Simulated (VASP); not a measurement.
A run of VASP 6.6.1 is set up as follows.

File INCAR:

```
SYSTEM = Re
PREC = Accurate
ENCUT = 600
EDIFF = 1E-6
ISMEAR = 0
SIGMA = 0.1
LREAL = .FALSE.
LASPH = .TRUE.
NELM = 100
ALGO = Normal
ISIF = 4
LWAVE = .FALSE.
LCHARG = .FALSE.
GGA = PS
IBRION = 2
NSW = 50
EDIFFG = -0.01
```

KPOINTS

```
Automatic mesh
0
G
  18 18 10
  0 0 0
```

POSCAR

```
Re
1.0
    2.7775991280      0.0000000000      0.0000000000
   -1.3887995640      2.4054714064      0.0000000000
    0.0000000000      0.0000000000      4.4871967484
Re
2
Direct
    0.3333333333      0.6666666667      0.2500000000
    0.6666666667      0.3333333333      0.7500000000
```

Potentials or basis: VASP PAW PBE potentials, release 64 (Re).

Run with:

```sh
$ cat potpaw_PBE.64/Re/POTCAR > POTCAR
$ mpirun -np 1 vasp_std > vasp.out
```

Task: Predict the band gap on the k mesh.

Result: Zero (bands 7 and 8 overlap by 3.07 eV).

Final structure:
```cif
data_structure
_symmetry_space_group_name_H-M 'P 1'
_symmetry_Int_Tables_number 1
_cell_length_a 2.7781
_cell_length_b 2.7781
_cell_length_c 4.4857
_cell_angle_alpha 90.000
_cell_angle_beta 90.000
_cell_angle_gamma 120.000
_cell_volume 29.98
loop_
_atom_site_label
_atom_site_type_symbol
_atom_site_fract_x
_atom_site_fract_y
_atom_site_fract_z
_atom_site_occupancy
Re1 Re 0.33333 0.66667 0.25000 1
Re2 Re 0.66667 0.33333 0.75000 1
```

Caveat: spin-orbit coupling is left out, which moves the levels of the heavy elements.

Cost: the PBEsol cell relaxation behind this (2 atoms in its input) took 48 s on one MPI rank of Intel Xeon 6975P-C (Granite Rapids). The host was shared, so the time is rough.
